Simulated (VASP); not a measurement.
## ZrTeSe: single point with PBE

The system is ZrTeSe, a slab with vacuum.

```
Zr Se Te
1.0
     3.92204    0.00000    0.00000
    -1.96102    3.39659    0.00000
     0.00000    0.00000   31.08631
Zr Se Te
1 1 1
Direct
  0.00000 0.00000 0.29377
  0.33333 0.66667 0.34047
  0.66667 0.33333 0.23431
```

| Property | Result |
| --- | --- |
| Program | VASP 6.6.1 |
| Task | single point |
| Functional | PBE |
| Potentials or basis | VASP PAW PBE potentials, release 64 (Zr_sv, Se, Te) |
| Cutoff | 520 eV |
| k mesh | 12 × 12 × 1 |
| Occupations | fermi-dirac, width 0.02 eV |
| Spin | no spin polarisation |

The largest force is 0.217 eV/Å and the band gap on the k mesh is zero (bands 12 and 13 overlap by 0.02 eV).

Forces in eV/Å, atoms in the order of the input:
```
Zr   0.000  0.000  0.094
Se   0.000  0.000  0.123
Te   0.000  0.000 -0.217
```

Levels at points of the mesh, in eV from the Fermi level:
```csv
k point,band 9,band 10,band 11,band 12,band 13,band 14,band 15,band 16
"(0.00, 0.00, 0.00)",-2.99,-1.59,0.04,0.04,0.51,0.51,1.13,3.67
"(0.50, 0.00, 0.00)",-2.92,-2.88,-1.89,-1.20,0.01,1.83,2.11,3.92
```

It took 4.2 min on 1 thread of Intel(R) Xeon(R) Platinum 8259CL CPU @ 2.50GHz (Skylake/Cascade Lake), on a shared host, peak memory 0.6 GiB.

Caveat: spin-orbit coupling is left out, which moves the levels of the heavy elements.
